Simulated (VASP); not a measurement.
Crystal: Ba2Al.

```
Ba Al
1.0
     0.00000    4.50030    4.50030
     4.50030    0.00000    4.50030
     4.50030    4.50030    0.00000
Ba Al
4 2
Direct
  0.62500 0.62500 0.62500
  0.12500 0.62500 0.62500
  0.62500 0.62500 0.12500
  0.62500 0.12500 0.62500
  0.00000 0.00000 0.00000
  0.25000 0.25000 0.25000
```

| Item | Value |
| --- | --- |
| Program | VASP 6.6.1 |
| Task | relaxation of cell and atoms |
| Functional | PBE |
| Potentials or basis | VASP PAW PBE potentials, release 64 (Ba_sv, Al) |
| Cutoff | 600 eV |
| k mesh | 4 × 4 × 4 |
| Occupations | gaussian, width 0.1 eV |
| Spin | no spin polarisation |

At the start: pressure 10.6 GPa; volume 30.38 Å³/atom.

Task: How do energy, volume and symmetry change on relaxing?

Result: Over 5 steps the energy falls by 296.4 meV/atom and the volume is 43.48 Å³/atom (+43.1 %); space group Fd-3m (No. 227, to 0.1 Å) before and after.

Step by step:
```
step  energy change (eV)  largest force (eV/Å)  pressure (GPa)  volume (Å³)
   1              0.0000                0.0000           10.58       182.29
   2             -1.7136                0.0000            1.14       240.52
   3             -1.7663                0.0000            0.46       251.24
   4             -1.7548                0.0000           -0.54       273.64
   5             -1.7786                0.0000           -0.03       260.88
```

Final structure:
```cif
data_structure
_symmetry_space_group_name_H-M 'P 1'
_symmetry_Int_Tables_number 1
_cell_length_a 7.1722
_cell_length_b 7.1722
_cell_length_c 7.1722
_cell_angle_alpha 60.000
_cell_angle_beta 60.000
_cell_angle_gamma 60.000
_cell_volume 260.88
loop_
_atom_site_label
_atom_site_type_symbol
_atom_site_fract_x
_atom_site_fract_y
_atom_site_fract_z
_atom_site_occupancy
Ba1 Ba 0.62500 0.62500 0.62500 1
Ba2 Ba 0.12500 0.62500 0.62500 1
Ba3 Ba 0.62500 0.62500 0.12500 1
Ba4 Ba 0.62500 0.12500 0.62500 1
Al1 Al 0.00000 0.00000 0.00000 1
Al2 Al 0.25000 0.25000 0.25000 1
```

Caveat: the volume moved by over 15 % at a fixed basis, so the end points are rough.

Timing: the PBE cell relaxation behind this (6 atoms in its input) took 12 min of wall time on one MPI rank of Intel Xeon Platinum 8259CL (Skylake/Cascade Lake). The command was `mpirun -np 1 vasp_std > vasp.out`. The host was shared, so the time is rough.
